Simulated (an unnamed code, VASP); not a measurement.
**Lu3Pt2 in VASP and in the unnamed code**

```
CELL_PARAMETERS angstrom
4.69813 2.71246 1.75142
-4.69813 2.71246 1.75142
0.00000 -5.42493 1.75142
ATOMIC_POSITIONS crystal
Lu 0.00000 0.50000 0.00000
Lu 0.00000 0.00000 0.50000
Lu 0.50000 0.00000 0.00000
Pt 0.74375 0.74375 0.74375
Pt 0.25625 0.25625 0.25625
```

Change from the starting cell: species swapped into the Br2Cl3 type (R-3m, No. 166).

Alike in both runs: functional PBE; k mesh 6 × 6 × 6; occupations gaussian, width 0.1 eV; no spin polarisation.

The unnamed code relaxed the structure, and its values are those at the end. VASP's run is a single point on that final structure, the one shown.

|  | VASP | unnamed code |
| --- | --- | --- |
| version | VASP 6.6.1 | unnamed code |
| potentials or method | VASP PAW PBE potentials, release 64 (Lu, Pt) | scalar-relativistic, plane waves, PAW |
| plane-wave cutoff (eV) | 520 | 420 |
| valence electrons in the cell | 95 | 111 |

|  | VASP | unnamed code | unnamed code less VASP |
| --- | --- | --- | --- |
| gap on the k mesh at the Fermi level (eV) | none | none | - |
| pressure (GPa) | -0.8 | 0.2 | +0.94 |
| rms of the force components (eV/Å) | 0.003 | 0.005 | +0.0026 |

A gap of «none» marks a metal or a gap that the smearing closes. VASP's potentials hold 95 valence electrons a cell and the unnamed code's 111, so a difference there can come from the potentials and not from the codes.

Spin-orbit coupling is off throughout.

How long it took:

|  | VASP | unnamed code |
| --- | --- | --- |
| wall time | not given | 30 s |
| run on | 1 core | 1 thread |
| processor | Intel Xeon Platinum 8488C (Sapphire Rapids) | Intel Xeon 6975P-C (Granite Rapids) |
| launch command | `mpirun -np 1 vasp_std > vasp.out` | `dft run input.yaml --threads 1 --pin off --max-ram 2560MiB --backend cpu --events-out ev --progress --plain --runs-dir out` |

Each run was timed once on a host shared with other jobs, which can slow it. The unnamed code's time covers its whole relaxation, of 3 steps. The unnamed code was a development build. These times show the scale of the cost.
